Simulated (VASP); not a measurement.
Write the native input for VASP 6.6.1 that does the following.

```
Task                   : single point
Functional             : PBE
Potentials or basis    : VASP PAW PBE potentials, release 64 (Si, C, O, Ti_sv)
Cutoff                 : 520 eV
k mesh                 : 12 × 12 × 1
Occupations            : gaussian, width 0.04 eV
Spin                   : no spin polarisation
Dipole correction      : yes
Further INCAR settings : ALGO = Normal; EDIFF = 1e-06; NBANDS = 33; NELMDL = -8
```

The structure of Ti2SiC2O2 (an interface model) lies in POSCAR:

```
Ti2SiC2O2
1.0
    3.0451848629      0.0000000000      0.0000000000
   -1.5225924315      2.6372074505      0.0000000000
    0.0000000000      0.0000000000     22.6000000000
Si C O Ti
1 2 2 2
Direct
    0.3333333333      0.6666666667      0.3338243208
    0.6666666667      0.3333333333      0.3335504046
    0.6666666667      0.3333333333      0.5700536461
    0.0000000000      0.0000000000      0.4733488433
    0.3333333333      0.6666666667      0.6666637810
    0.3333333333      0.6666666667      0.5126236531
    0.0000000000      0.0000000000      0.6276344661
```

One way to write it, as run:

INCAR

```
SYSTEM = Ti2SiC2O2
PREC = Accurate
ENCUT = 520
EDIFF = 1E-6
ISMEAR = 0
SIGMA = 0.04
LREAL = .FALSE.
LASPH = .TRUE.
NELM = 120
ALGO = Normal
ISIF = 2
LWAVE = .FALSE.
LCHARG = .TRUE.
LDIPOL = .TRUE.
IDIPOL = 3
DIPOL = 0.5 0.5 0.503
GGA = PE
LELF = .TRUE.
LVHAR = .TRUE.
LVACPOTAV = .TRUE.
NBANDS = 33
GGA_COMPAT = .FALSE.
NELMDL = -8
```

KPOINTS

```
Automatic mesh
0
G
  12 12 1
  0 0 0
```

Potentials or basis: VASP PAW PBE potentials, release 64 (Si, C, O, Ti_sv).

The run is started by

```console
$ cat potpaw_PBE.64/Si/POTCAR potpaw_PBE.64/C/POTCAR potpaw_PBE.64/O/POTCAR potpaw_PBE.64/Ti_sv/POTCAR > POTCAR
$ mpirun -np 1 vasp_std > vasp.out
```

It gave:

The largest force is 0.326 eV/Å. The band gap on the k mesh is 0.06 eV (least direct gap 0.61 eV).

Run time: 5.5 min on 1 thread of Intel(R) Xeon(R) Processor (Emerald Rapids), on a shared host, peak memory 0.36 GiB.
